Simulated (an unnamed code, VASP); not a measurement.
# Ge: VASP beside the unnamed code

The input INCAR:

```
SYSTEM = Ge
ALGO = Fast
EDIFF = 1E-6
ENCUT = 520
GGA = PS
ISIF = 2
ISMEAR = 0
LASPH = .True.
LCHARG = .False.
LREAL = .False.
LWAVE = .False.
NBANDS = 66
NELM = 60
PREC = Accurate
SIGMA = 0.15
```

Contents of KPOINTS:

```
k-points
0
Gamma
  8 8 8
  0 0 0
```

File POSCAR:

```
Ge
1.0
   -3.5737529906      3.5737529906      3.3655732048
    3.5737529906     -3.5737529906      3.3655732048
    3.5737529906      3.5737529906     -3.3655732048
Ge
8
Direct
    0.5000000000      0.0000000000      0.7958385091
    0.7958385091      0.5000000000      0.0000000000
    0.0000000000      0.7958385091      0.5000000000
    0.7041614909      0.7041614909      0.7041614909
    0.5000000000      0.0000000000      0.2041614909
    0.2041614909      0.5000000000      0.0000000000
    0.0000000000      0.2041614909      0.5000000000
    0.2958385091      0.2958385091      0.2958385091
```

Input for the unnamed code:

```yaml
crystal:
  lattice:
    - [-3.5737529906, 3.5737529906, 3.3655732048]
    - [3.5737529906, -3.5737529906, 3.3655732048]
    - [3.5737529906, 3.5737529906, -3.3655732048]
  atoms:
    - { symbol: Ge, position: [0.5, 0.0, 0.7958385091] }
    - { symbol: Ge, position: [0.7958385091, 0.5, 0.0] }
    - { symbol: Ge, position: [0.0, 0.7958385091, 0.5] }
    - { symbol: Ge, position: [0.7041614909, 0.7041614909, 0.7041614909] }
    - { symbol: Ge, position: [0.5, 0.0, 0.2041614909] }
    - { symbol: Ge, position: [0.2041614909, 0.5, 0.0] }
    - { symbol: Ge, position: [0.0, 0.2041614909, 0.5] }
    - { symbol: Ge, position: [0.2958385091, 0.2958385091, 0.2958385091] }
basis:
  ecutwfc: 420
kpoints:
  mp_grid: { grid: [8, 8, 8] }
hamiltonian:
  xc: pbesol
scf:
  occupations: { method: gaussian, width: 0.15 }
output:
  forces: true
  stress: true
  eigenvalues: true
```

Change from the starting cell: strain +0.030 along x and y, -0.030 along z, atoms carried along.

Alike in both runs: task single point; functional PBEsol; k mesh 8 × 8 × 8; occupations gaussian, width 0.15 eV; no spin polarisation.

```csv
,VASP,unnamed code
version,VASP 6.6.1,unnamed code
potentials or method,"VASP PAW PBE potentials, release 64 (Ge_d)","scalar-relativistic, plane waves, PAW"
plane-wave cutoff (eV),520,420
valence electrons in the cell,112,112
```

The unnamed code gave:

- gap on the k mesh at the Fermi level (eV): none
- pressure (GPa): -1.7
- traceless stress, the component that is largest in VASP (GPa): 3.78
- rms of the force components (eV/Å): 0.176

Task: Which values does VASP return?

Result: gap on the k mesh at the Fermi level (eV): none; pressure (GPa): -1.8; traceless stress, the component that is largest in VASP (GPa): 3.78; rms of the force components (eV/Å): 0.175.

VASP's potentials were made for PBE, not for PBEsol. Atom by atom the forces differ by 0.002 eV/Å (rms over components). A gap of «none» marks a metal or a gap that the smearing closes.

How long it took:

|  | VASP | unnamed code |
| --- | --- | --- |
| wall time | not given | 9.4 s |
| run on | 1 core | 2 threads |
| processor | virtual AMD Turin | AMD EPYC 9R45 (Zen 5) |
| launch command | `mpirun -np 1 vasp_std > vasp.out` | `dft run input.yaml --threads 2 --pin off --max-ram 5120MiB --backend cpu --events-out ev --progress --plain --runs-dir out` |

Each run was timed once on a host shared with other jobs, which can slow it. A run may also have computed things that aren't shown. The unnamed code was a development build. These times show the scale of the cost.
